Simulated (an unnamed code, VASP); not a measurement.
CaO: VASP beside the unnamed code

Contents of INCAR:

```
SYSTEM = CaO
PREC = Accurate ; ENCUT = 600
EDIFF = 1E-7 ; ISMEAR = 0
SIGMA = 0.02 ; LREAL = .False.
LASPH = .True. ; NELM = 120
ALGO = Normal ; ISIF = 3
LWAVE = .False. ; LCHARG = .False.
GGA = CA ; IBRION = 2
NSW = 100 ; EDIFFG = -0.002
GGA_COMPAT = .False. ; NELMIN = 4
```

KPOINTS

```
Automatic mesh
0
Gamma
  8 8 8
  0 0 0
```

The input POSCAR:

```
CaO
1.0
    0.0000000000      2.3557358149      2.3557358149
    2.3557358149      0.0000000000      2.3557358149
    2.3557358149      2.3557358149      0.0000000000
Ca O
1 1
Direct
    0.0000000000      0.0000000000      0.0000000000
    0.5000000000      0.5000000000      0.5000000000
```

Input for the unnamed code:

```yaml
crystal:
  lattice:
    - [0.0, 2.3557358126, 2.3557358126]
    - [2.3557358126, 0.0, 2.3557358126]
    - [2.3557358126, 2.3557358126, 0.0]
  atoms:
    - { symbol: Ca, position: [0.0, 0.0, 0.0] }
    - { symbol: O, position: [0.5, 0.5, 0.5] }
basis:
  ecutwfc: 420
kpoints:
  mp_grid: { grid: [8, 8, 8] }
hamiltonian:
  xc: lda
  pseudopotentials: { kind: paw, paw: { folder: soft_1 } }
scf:
  occupations: { method: gaussian, width: 0.02 }
output:
  forces: true
  stress: true
  eigenvalues: true
relax:
  adjacent_minimum: "off"
  f_tol: 0.002
  max_steps: 80
  cell: { stress_tol: 0.02 }
```

Alike in both runs: task relaxation of cell and atoms; functional LDA; k mesh 8 × 8 × 8; occupations gaussian, width 0.02 eV; no spin polarisation.

```csv
,VASP,unnamed code
version,VASP 6.6.1,unnamed code
potentials or method,"VASP PAW LDA potentials, release 64 (Ca_sv, O), cutoff 600 eV","scalar-relativistic, plane waves, PAW"
valence electrons in the cell,16,16
```

VASP gave:

* gap on the k mesh at the Fermi level, each at its own relaxed structure (eV): 3.43
* relaxed volume (Å³/atom): 13.13
* relaxed cell length with the largest relative difference (Å): 3.336

Q: Which values does the unnamed code return?

A: gap on the k mesh at the Fermi level, each at its own relaxed structure (eV): 3.45; relaxed volume (Å³/atom): 13.04; relaxed cell length with the largest relative difference (Å): 3.329.

LDA's correlation is that of Perdew and Zunger in VASP and of Perdew and Wang (1992) in the unnamed code.

Cost of the runs:

- unnamed code: 0.87 s of wall time on 4 threads of an AMD EPYC 7R43 (Zen 3), started by `dft run input.yaml --threads 4 --pin off --max-ram 10240MiB --backend cpu --events-out ev --progress --plain --runs-dir out`.

Each run was timed once on a host shared with other jobs, which can slow it. The unnamed code's time covers its whole relaxation, of 4 steps. The unnamed code was a development build. These times show the scale of the cost.
